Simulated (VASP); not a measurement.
A run of VASP 6.6.1:

Contents of INCAR:

```
ALGO = Normal
EDIFF = 1E-7
EDIFFG = -0.01
ENCUT = 500
GGA = PS
GGA_COMPAT = F
IBRION = 2
ISIF = 3
ISMEAR = -1
LASPH = T
LCHARG = F
LREAL = F
LWAVE = F
NELM = 120
NELMIN = 4
NSW = 60
PREC = Accurate
SIGMA = 0.05
```

Contents of KPOINTS:

```
k-points
0
Gamma
  7 7 7
```

The input POSCAR:

```
TiTe
1.0
    3.6310931200      0.0000000000      0.0000000000
    0.0000000000      3.6310931200      0.0000000000
    0.0000000000      0.0000000000      3.6310931200
Ti Te
1 1
Direct
    0.0000000000      0.0000000000      0.0000000000
    0.5000000000      0.5000000000      0.5000000000
```

Potentials or basis: VASP PAW PBE potentials, release 64 (Ti_sv, Te).

Launch:

```console
$ cat potpaw_PBE.64/Ti_sv/POTCAR potpaw_PBE.64/Te/POTCAR > POTCAR
$ mpirun -np 1 vasp_std > vasp.out
```

Hardware: 1 thread of AMD EPYC (Zen 3) (shared host).

Q: How long does it take, and how much memory?

A: Run time: 78 s on 1 thread of AMD EPYC (Zen 3) (shared host), peak memory 0.14 GiB. Counts: scf iterations 81, k points 20, ion steps 6.
